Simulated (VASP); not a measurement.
Write the native input for VASP 6.6.1 that does the following.

* Task: single point
* Functional: PBE
* Potentials or basis: VASP PAW PBE potentials, release 64 (W_sv, Se, F)
* Cutoff: 520 eV
* k mesh: 1 × 1 × 1, shifted
* Occupations: fermi-dirac, width 0.01 eV
* Spin: collinear spin
* Fixed moment: 1 μB
* Dipole correction: no
* Further INCAR settings: LREAL = Auto; ALGO = Normal; EDIFF = 1e-06; NBANDS = 362

The structure of W24Se48F (a cell with a defect) lies in POSCAR:

```
W24Se48F
1.0
    9.7497821000      5.6290394300      0.0000000000
   -9.7497821900      5.6290392600      0.0000000000
    0.0000000000      0.0000000000     12.8261208300
W Se F
24 48 1
Direct
    0.0003733872      0.1714987485      0.7467696685
    0.1678047540      0.0048962926      0.7468256480
    0.3300061244      0.3388214978      0.7418539967
   -0.0006459628      0.3280869194      0.2524042182
    0.1658497923      0.1617670329      0.2530728537
    0.3281892709     -0.0098552069      0.2584369853
    0.0010601936      0.6719631812      0.7472480672
    0.1673563201      0.5053819211      0.7471826538
    0.3336327294      0.8387111890      0.7474984157
   -0.0013857545      0.8278504113      0.2534105240
    0.1653372237      0.6608208038      0.2529467049
    0.3318933684      0.4938905227      0.2525084586
    0.5005041369      0.1720349483      0.7443517901
    0.6678347188      0.0031778132      0.7452420827
    0.8335437386      0.3378845556      0.7468412412
    0.4990705768      0.3274281737      0.2554705389
    0.6653998152      0.1610076181      0.2550517840
    0.8321139456     -0.0055798527      0.2527553765
    0.5008197882      0.6716740620      0.7463612831
    0.6672951317      0.5052386848      0.7448867141
    0.8342237614      0.8385787228      0.7472461181
    0.4990262694      0.8278111482      0.2536737368
    0.6660841600      0.6635430714      0.2549382657
    0.8317741458      0.4945960417      0.2533790257
    0.0000219765      0.3379198839      0.8791256647
    0.1683375266      0.1728908576      0.8776252890
    0.3357465049      0.0072665483      0.8788304078
   -0.0008904666      0.1620595326      0.3841678295
    0.1626988765     -0.0053844696      0.3869892593
    0.3315792279      0.3284710528      0.3855557784
    0.0006189245      0.3381966196      0.6152075210
    0.1639456855      0.1686099933      0.6131218553
    0.3327383410      0.0034344686      0.6143548860
   -0.0006559458      0.1614112645      0.1205184343
    0.1668117213     -0.0055747979      0.1224664901
    0.3344361151      0.3276747302      0.1212086663
    0.0010315685      0.8385447396      0.8795082433
    0.1671633285      0.6716856746      0.8798718763
    0.3339024828      0.5040541783      0.8777899530
   -0.0006817309      0.6615389089      0.3849056208
    0.1656477200      0.4942853165      0.3842998257
    0.3315046238      0.8244109140      0.3871354454
    0.0004622085      0.8375356775      0.6155889302
    0.1670211563      0.6717763282      0.6157052553
    0.3328078190      0.5074298708      0.6129711473
   -0.0014000922      0.6612228130      0.1210267719
    0.1658218922      0.4948110862      0.1200982760
    0.3324291456      0.8288555145      0.1223506328
    0.4953868204      0.3391525564      0.8713287632
    0.6656579534      0.1681395509      0.8754358507
    0.8337197811      0.0050094656      0.8791195833
    0.4985671477      0.1603204073      0.3878067317
    0.6664946034     -0.0059172446      0.3857458592
    0.8338506254      0.3291707280      0.3853403586
    0.4998460868      0.3387536630      0.6121893832
    0.6680187811      0.1710083900      0.6139181210
    0.8347740422      0.0043572270      0.6144829060
    0.4935002431      0.1548830329      0.1286543314
    0.6654005797     -0.0046773700      0.1215278587
    0.8308733898      0.3270685889      0.1220542065
    0.5010273973      0.8382968758      0.8786538151
    0.6668578135      0.6707055856      0.8784446326
    0.8326061813      0.5046429496      0.8777738140
    0.4980915662      0.6610223809      0.3852422775
    0.6667529806      0.4961180857      0.3861967360
    0.8334465322      0.8296825430      0.3856991576
    0.4993315662      0.8374116270      0.6148205763
    0.6677926404      0.6730050584      0.6142258524
    0.8351630691      0.5051151755      0.6146523259
    0.4998006373      0.6618332780      0.1214358590
    0.6645674020      0.4968767779      0.1245156678
    0.8322810532      0.8276989944      0.1209173857
    0.6251106515      0.3126317677      0.0001332437
```

One way to write it, as run:

INCAR

```
PREC = Accurate
ENCUT = 520
EDIFF = 1E-6
ISMEAR = -1
SIGMA = 0.01
LREAL = Auto
LASPH = True
NELM = 150
ALGO = Normal
ISIF = 2
LWAVE = False
LCHARG = True
ISPIN = 2
MAGMOM = 0.01 0 0.05 0.01 0 0.05 0.01 0.01 0.01 0.01 0 0.01 -0.01 0.01 0 -0.01 0.04 0.01 0.01 0.05 0 0.01 0.01 0 0 0 0 0 0 0 0 0 0 0 0.01 0 0 0 0.01 0 0 0 0 0 0 0 0 0.01 0.07 0 0 0.01 0 0 0.01 0 0 0.07 0.01 0 0 0.01 0.01 0 0 0 0 0 0 0 0 0 0.23
LORBIT = 11
NUPDOWN = 1.0
LMAXMIX = 4
GGA = PE
LELF = True
LVHAR = True
NBANDS = 362
LUSENCCL = False
```

KPOINTS

```
Automatic mesh
0
Gamma
  1 1 1
  0.25 0.25 0.25
```

Potentials or basis: VASP PAW PBE potentials, release 64 (W_sv, Se, F).

The run is started by

```sh
$ cat potpaw_PBE.64/W_sv/POTCAR potpaw_PBE.64/Se/POTCAR potpaw_PBE.64/F/POTCAR > POTCAR
$ mpirun -np 1 vasp_std > vasp.out
```

Results of the run:

```yaml
Pressure: 6.4 GPa
Largest_force: 0.756 eV/Å
Net_moment: 1.00 μB per cell
Site_moments: W +0.02, +0.06, +0.04, +0.03, +0.01 (each value once); Se +0.00, +0.01, +0.02 (each value once); F +0.04 μB
Valence_electrons_inside_the_program's_atomic_spheres: W 12.00, 11.99, 12.02, 12.01 (each value once); Se 3.90, 3.91, 3.89 (each value once); F 6.07
```

Caveat: the total moment is fixed, so each spin has its own Fermi level and the state may be an excited one.

Run time: 23 min on 1 × NVIDIA H100 80GB with 1 thread of AMD EPYC 7R13 Processor (Zen 3) (shared host), peak memory 4.6 GiB.
